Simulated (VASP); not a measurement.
Na2Se3, 5 atoms in the cell. Symmetry: R-3m, No. 166, trigonal system. Conventional cell: a = 4.411 Å, b = 4.411 Å, c = 26.826 Å, α = 90.00°, β = 90.00°, γ = 120.00°. Within 3.9 Å of Na (site symmetry 3m) lie 6 Se at 2.86 to 3.82 Å and 3 Na at 3.64 Å. Se (site symmetry -3m) has 6 Na at 2.86 Å within 3.8 Å. Within 3.5 Å of Se (site symmetry 3m) lie 3 Se at 2.63 Å. 

| Property | Result |
| --- | --- |
| Program | VASP 6.6.1 |
| Task | single point |
| Functional | PBE |
| Potentials or basis | VASP PAW PBE potentials, release 64 (Na_pv, Se) |
| Cutoff | 520 eV |
| k mesh | 12 × 12 × 12 |
| Occupations | gaussian, width 0.1 eV |
| Spin | no spin polarisation |
| Dipole correction | no |
| Further INCAR settings | ALGO = Normal; EDIFF = 1e-07; NBANDS = 24 |

Potentials or basis: VASP PAW PBE potentials, release 64 (Na_pv, Se).

Launch:

```bash
$ cat potpaw_PBE.64/Na_pv/POTCAR potpaw_PBE.64/Se/POTCAR > POTCAR
$ mpirun -np 1 vasp_std > vasp.out
```

Hardware: 1 thread of Intel(R) Xeon(R) Platinum 8488C (Sapphire Rapids), with other jobs on the host.

**Question.** How long does it take, and how much memory?

**Answer.** Wall time 35 min on 1 thread of Intel(R) Xeon(R) Platinum 8488C (Sapphire Rapids), with other jobs on the host, peak memory 1 GiB. Counts: scf iterations 19, k points 189.
